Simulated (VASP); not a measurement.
CoSn2: relaxation of cell and atoms with PBEsol

Crystal: CoSn2.

```
Co Sn
1.0
    -2.98545    2.98545    2.56030
     2.98545   -2.98545    2.56030
     2.98545    2.98545   -2.56030
Co Sn
2 4
Direct
  0.25000 0.25000 0.00000
  0.75000 0.75000 0.00000
  0.66555 0.16555 0.83111
  0.16555 0.33445 0.50000
  0.33445 0.83445 0.16889
  0.83445 0.66555 0.50000
```

```yaml
Program: VASP 6.6.1
Task: relaxation of cell and atoms
Functional: PBEsol
Potentials_or_basis: VASP PAW PBE potentials, release 64 (Co, Sn_d)
Cutoff: 600 eV
k_mesh: 10 × 10 × 10
Occupations: gaussian, width 0.1 eV
Spin: no spin polarisation
Target_pressure: 25 GPa
Dipole_correction: no
Further_INCAR_settings: ALGO = Fast; EDIFF = 1e-07; IBRION = 2; EDIFFG = -0.008; NSW = 70; ISIF = 3
```

```yaml
Relaxed_volume: 15.32 Å³/atom
Relaxed_cell: a = 4.949 Å, b = 4.949 Å, c = 4.949 Å, α = 105.61°, β = 105.61°, γ = 117.50°
Space_group_after_relaxing_to_0.1_Å: I4/mcm (No. 140)
Energy_change_on_relaxing_the_run_minimises_the_enthalpy: -18.0 meV/atom
Ionic_steps: 7
Pressure_after_relaxing: 25.0 GPa
Band_gap_on_the_k_mesh: zero (bands 37 and 38 overlap by 1.65 eV)
```

The path:
```tsv
step	energy change (eV)	largest force (eV/Å)	pressure (GPa)	volume (Å³)
1	0.0000	0.0969	26.72	91.28
2	-0.3255	0.0096	21.20	93.45
3	-0.1148	0.0610	24.85	91.99
4	-0.1111	0.0620	24.93	91.96
5	-0.1057	0.0140	25.00	91.93
6	-0.1046	0.0043	25.02	91.92
7	-0.1077	0.0001	25.02	91.94
```

Final structure:
```xyz
6
Lattice="-2.9921 2.9921 2.5675 2.9921 -2.9921 2.5675 2.9921 2.9921 -2.5675" Properties=species:S:1:pos:R:3 pbc="T T T"
Co    0.0000    0.0000    1.2837
Co    0.0000    0.0000    3.8512
Sn    0.9871    3.9792    0.0000
Sn    2.0050    0.9871    0.0000
Sn    2.0050   -0.9871    2.5675
Sn    0.9871    2.0050    2.5675
```

Levels at points of the mesh, in eV from the Fermi level:
```
           k point  band 33  band 34  band 35  band 36  band 37  band 38  band 39  band 40  band 41  band 42
(0.00, 0.00, 0.00)    -2.48    -1.68    -1.46    -1.24    -0.73    -0.73     0.56     0.58     0.87     0.87
(0.50, 0.00, 0.00)    -1.31    -1.31    -0.90    -0.90     0.25     0.25     2.55     2.55     3.70     3.70
(0.50, 0.50, 0.00)    -1.83    -1.41    -1.29    -0.88    -0.73     0.90     1.11     2.10     3.61     4.22
(0.50, 0.50, 0.50)    -1.14    -0.87    -0.87     0.31     0.83     1.83     2.80     2.80     3.10     3.61
```

It took 23 min on 1 thread of Intel(R) Xeon(R) 6975P-C (Granite Rapids), on a shared host, peak memory 0.52 GiB.

Caveat: the cell is relaxed towards a set pressure, so the run minimises the enthalpy, not the energy; the PAW data sets were made with another functional, which shifts forces and pressure a little; spin-orbit coupling is left out, which moves the levels of the heavy elements; the run has no spin polarisation. Zero-point motion and thermal expansion aren't in these numbers.
